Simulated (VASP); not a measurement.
A run of VASP 6.6.1 is set up as follows.

Contents of INCAR:

```
SYSTEM = HgTe
PREC = Accurate ; ENCUT = 500
EDIFF = 1E-6 ; ISMEAR = 0
SIGMA = 0.01 ; LREAL = .False.
LASPH = .True. ; NELM = 120
ALGO = Normal ; ISIF = 2
LWAVE = .False. ; LCHARG = .False.
GGA = PS ; IVDW = 13
NBANDS = 36 ; GGA_COMPAT = .False.
```

The input KPOINTS:

```
Automatic mesh
0
Gamma
  4 4 2
  0 0 0
```

POSCAR

```
HgTe
1.0
    4.5925189628      0.0000000000      0.0000000000
   -2.2962594814      3.9772375231      0.0000000000
    0.0000000000      0.0000000000     10.2823178259
Hg Te
3 3
Direct
    0.3161420000      0.3161420000      0.0000000000
    0.0000000000      0.6838580000      0.6666666667
    0.6838580000      0.0000000000      0.3333333333
    0.4855710000      0.4855710000      0.5000000000
    0.0000000000      0.5144290000      0.1666666667
    0.5144290000      0.0000000000      0.8333333333
```

Potentials or basis: VASP PAW PBE potentials, release 64 (Hg, Te).

Command:

```bash
$ cat potpaw_PBE.64/Hg/POTCAR potpaw_PBE.64/Te/POTCAR > POTCAR
$ mpirun -np 1 vasp_std > vasp.out
```

Q: What does it give for the band gap on the k mesh?

A: 0.64 eV (least direct gap 0.84 eV).

Q: Estimate the dispersion energy per atom.

A: -0.244 eV.

Forces on the atoms (eV/Å):
```
Hg   0.026  0.045  0.000
Hg   0.026 -0.045  0.000
Hg  -0.053  0.000  0.000
Te  -0.149 -0.259  0.000
Te  -0.149  0.259  0.000
Te   0.299  0.000  0.000
```

Caveat: the PAW data sets were made with another functional, which shifts forces and pressure a little; spin-orbit coupling is left out, which moves the levels of the heavy elements. A k mesh can miss the band edges.

Cost: the PBEsol+D4 single point behind this (6 atoms in its input) took 62 s (wall time) on one MPI rank of Intel Xeon 8481C. The host was shared with other jobs, which can slow a run.
